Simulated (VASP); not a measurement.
# Be3Cd (Fm-3m) in VASP: single point with PBE

Aim: the single point of Be3Cd with PBE.

Program: VASP 6.6.1. These are calculated values, not measurements. Logs are shortened: lines on timing, memory, paths and dates and some standing lists are left out, and cuts for length are marked.

## Step 1: The cell of the first run

The structure is cubic, space group Fm-3m (No. 225). The conventional cell has a = 5.695 Å, b = 5.695 Å, c = 5.695 Å, α = 90.00°, β = 90.00°, γ = 90.00°. Within 3.3 Å of Be (site symmetry -43m) lie 10 Be at 2.47 to 2.85 Å and 4 Cd at 2.47 Å. Be (site symmetry m-3m) has 8 Be at 2.47 Å and 6 Cd at 2.85 Å within 3.3 Å. Cd (site symmetry m-3m) has 14 Be at 2.47 to 2.85 Å within 3.3 Å.

The cell was generated, and may not be a known phase.

## Step 2: Single point, PBE

Input file INCAR:

```
  PREC = Accurate
  ENCUT = 600
  EDIFF = 1E-6
  ISMEAR = 0
  SIGMA = 0.1
  LREAL = F
  LASPH = T
  NELM = 120
  ALGO = Normal
  ISIF = 2
  LWAVE = F
  LCHARG = F
  GGA = PE
  NBANDS = 17
  GGA_COMPAT = F
```

Input file KPOINTS:

```
regular mesh
0
Gamma
  6 6 6
```

Input file POSCAR:

```
Be3Cd
1.0
    0.0000000000      2.8473186646      2.8473186646
    2.8473186646      0.0000000000      2.8473186646
    2.8473186646      2.8473186646      0.0000000000
Be Cd
3 1
Direct
    0.7500000000      0.7500000000      0.7500000000
    0.2500000000      0.2500000000      0.2500000000
    0.0000000000      0.0000000000      0.0000000000
    0.5000000000      0.5000000000      0.5000000000
```

Potentials or basis: VASP PAW PBE potentials, release 64 (Be, Cd).

The run is started by

```console
cat potpaw_PBE.64/Be/POTCAR potpaw_PBE.64/Cd/POTCAR > POTCAR
mpirun -np 1 vasp_std > vasp.out
```

OUTCAR:

```text
PREC = Accurate
   ENCUT = 600
   EDIFF = 1E-6
   ISMEAR = 0
   LREAL = F
   LASPH = T
   NELM = 120
   ISIF = 2
   GGA = PE

 ion  position               nearest neighbor table
   1  0.750  0.750  0.750-   4 2.47   4 2.47   4 2.47   4 2.47
   2  0.250  0.250  0.250-   4 2.47   4 2.47   4 2.47   4 2.47
   3  0.000  0.000  0.000-   4 2.85   4 2.85   4 2.85   4 2.85   4 2.85   4 2.85
   4  0.500  0.500  0.500-   1 2.47   2 2.47   2 2.47   2 2.47   2 2.47   1 2.47   1 2.47   1 2.47
                             3 2.85   3 2.85   3 2.85   3 2.85   3 2.85   3 2.85

  LATTYP: Found a face centered cubic cell.
 ALAT       =     5.6946373292

  Lattice vectors:

 A1 = (   0.0000000000,   2.8473186646,   2.8473186646)
 A2 = (   2.8473186646,   0.0000000000,   2.8473186646)
 A3 = (   2.8473186646,   2.8473186646,   0.0000000000)

Analysis of symmetry for initial positions (statically):
=====================================================================
 Subroutine PRICEL returns:
 Original cell was already a primitive cell.

 Routine SETGRP: Setting up the symmetry group for a
 face centered cubic supercell.

 Subroutine GETGRP returns: Found 48 space group operations
 (whereof 48 operations were pure point group operations)
 out of a pool of 48 trial point group operations.

The static configuration has the point symmetry O_h .

Analysis of symmetry for dynamics (positions and initial velocities):
=====================================================================
 Subroutine PRICEL returns:
 Original cell was already a primitive cell.

 Routine SETGRP: Setting up the symmetry group for a
 face centered cubic supercell.

 Subroutine GETGRP returns: Found 48 space group operations
 (whereof 48 operations were pure point group operations)
 out of a pool of 48 trial point group operations.

The dynamic configuration has the point symmetry O_h .

 Subroutine INISYM returns: Found 48 space group operations
 (whereof 48 operations are pure point group operations),
 and found     1 'primitive' translations

----------------------------------------------------------------------------------------

                                     Primitive cell

  volume of cell :      46.1677

  direct lattice vectors                    reciprocal lattice vectors
     0.000000000  2.847318665  2.847318665    -0.175603808  0.175603808  0.175603808
     2.847318665  0.000000000  2.847318665     0.175603808 -0.175603808  0.175603808
[... 80 lines left out ...]
   EDIFF  = 0.1E-05   stopping-criterion for ELM
   LREAL  =      F    real-space projection
   EDIFFG = 0.1E-04   stopping-criterion for IOM
   NSW    =      0    number of steps for IOM
   IBRION =     -1    ionic relax: 0-MD 1-quasi-New 2-CG
   NFREE  =      0    steps in history (QN), initial steepest desc. (CG)
   ISIF   =      2    stress and relaxation
   ISYM   =      2    0-nonsym 1-usesym 2-fastsym
   POTIM  = 0.5000    time-step for ionic-motion
   TEBEG  =    0.0;   TEEND  =   0.0 temperature during run
   PSTRESS=    0.0 pullay stress
   NELECT =      18.0000    total number of electrons
   NUPDOWN=      -1.0000    fix difference up-down
   EMIN   =  10.00;   EMAX   =-10.00  energy-range for DOS
   EFERMI =   0.00;   METHOD = LEGACY
   ISMEAR =     0;   SIGMA  =   0.10  broadening in eV -4-tet -1-fermi 0-gaus
   EFERMI_NEDOS =   21; number of points for ismear=-14 and -15
   IALGO  =     38    algorithm
   IMIX   =      4    mixing-type and parameters
     AMIX     =   0.40;   BMIX     =  1.00
     AMIX_MAG =   1.60;   BMIX_MAG =  1.00
  volume/ion in A,a.u.               =      11.54        77.89
  Fermi-wavevector in a.u.,A,eV,Ry     =   1.195968  2.260052 19.460953  1.430340
  Thomas-Fermi vector in A             =   2.331920
   LORBIT       =      0    0 simple, 1 ext, 2 COOP (PROOUT), +10 PAW based schemes
   GGA     = PE    functional components
   LHFCALC =     F    Hartree Fock is set to
   AEXX    =    0.0000 exact exchange contribution
   IVDW    =     0    specifies the selected vdW correction
   LEPSILON=     F    determine dielectric tensor
   LRPA    =     F    only Hartree local field effects (RPA)
 non-spin polarized calculation
 Gauss-broadening in eV      SIGMA  =   0.10
  energy-cutoff  :      600.00
  volume of cell :       46.17
 maximum number of plane-waves:      1572
   NGX = 17   NGY = 17   NGZ = 17

 number of electron      17.9999996 magnetization

 Free energy of the ion-electron system (eV)
  ---------------------------------------------------
  ext. energy  EPLUGINS =         0.00000000
  ---------------------------------------------------
  free energy    TOTEN  =        -9.86080707 eV

  energy without entropy =       -9.85394055  energy(sigma->0) =       -9.85737381

 E-fermi :   6.0091     XC(G=0): -10.8624

 val. band max:        5.8913856247   @ k =   0.5000   0.0000   0.0000
 cond. band min:       6.0607460363   @ k =   0.1667   0.1667   0.0000
 fundamental gap:      0.1693604116
 Fermi energy:         6.0091112068

 k-point     1 :       0.0000    0.0000    0.0000
  band No.  band energies     occupation
      1      -5.2253      2.00000
      2      -4.5691      2.00000
      3      -4.5691      2.00000
      4      -4.5691      2.00000
      5      -4.1607      2.00000
      6      -4.1607      2.00000
[... 297 lines left out ...]
      4      -4.1809      2.00000
      5      -4.1483      2.00000
      6      -0.4802      2.00000
[... 9 lines left out ...]
     16      14.5671      0.00000
     17      15.4202      0.00000

------------------------ aborting loop because EDIFF is reached ----------------------------------------

  FORCE on cell =-STRESS in cart. coord.  units (eV):
  Direction    XX          YY          ZZ          XY          YZ          ZX
  --------------------------------------------------------------------------------------
  -------------------------------------------------------------------------------------
  Total        0.0723024      0.0723024      0.0723024      0.0000000      0.0000000     -0.0000000
  in kB        2.5091408      2.5091408      2.5091408      0.0000000      0.0000000     -0.0000000
  external PRESSURE =       2.5091408 kB  Pullay stress =       0.0000000 kB

 VOLUME and BASIS-vectors are now :
 -----------------------------------------------------------------------------
  energy-cutoff  :      600.00
  volume of cell :       46.17
      direct lattice vectors                 reciprocal lattice vectors
     0.000000000  2.847318665  2.847318665    -0.175603808  0.175603808  0.175603808
     2.847318665  0.000000000  2.847318665     0.175603808 -0.175603808  0.175603808
     2.847318665  2.847318665  0.000000000     0.175603808  0.175603808 -0.175603808

 POSITION                                       TOTAL-FORCE (eV/Angst)
 -----------------------------------------------------------------------------------
      4.27098      4.27098      4.27098        -0.000000      0.000000     -0.000000
      1.42366      1.42366      1.42366         0.000000      0.000000      0.000000
      0.00000      0.00000      0.00000        -0.000000     -0.000000     -0.000000
      2.84732      2.84732      2.84732        -0.000000     -0.000000     -0.000000
 -----------------------------------------------------------------------------------
    total drift:                                0.000000     -0.000000      0.000000

  FREE ENERGIE OF THE ION-ELECTRON SYSTEM (eV)
  ---------------------------------------------------
  free  energy   TOTEN  =        -9.8608070709 eV

  energy  without entropy=       -9.8539405465  energy(sigma->0) =       -9.85737381
```

Run time: 13 s. Hardware: 1 thread of Intel Xeon 8481C, shared host; peak memory 0.18 GiB.

What came out:

```
Free energy            : -9.8608 eV
Pressure               : 0.3 GPa
Band gap on the k mesh : zero (bands 9 and 10 overlap by 1.05 eV)
```

The gap in the log of VASP goes by the Fermi energy; the results here count the filled bands.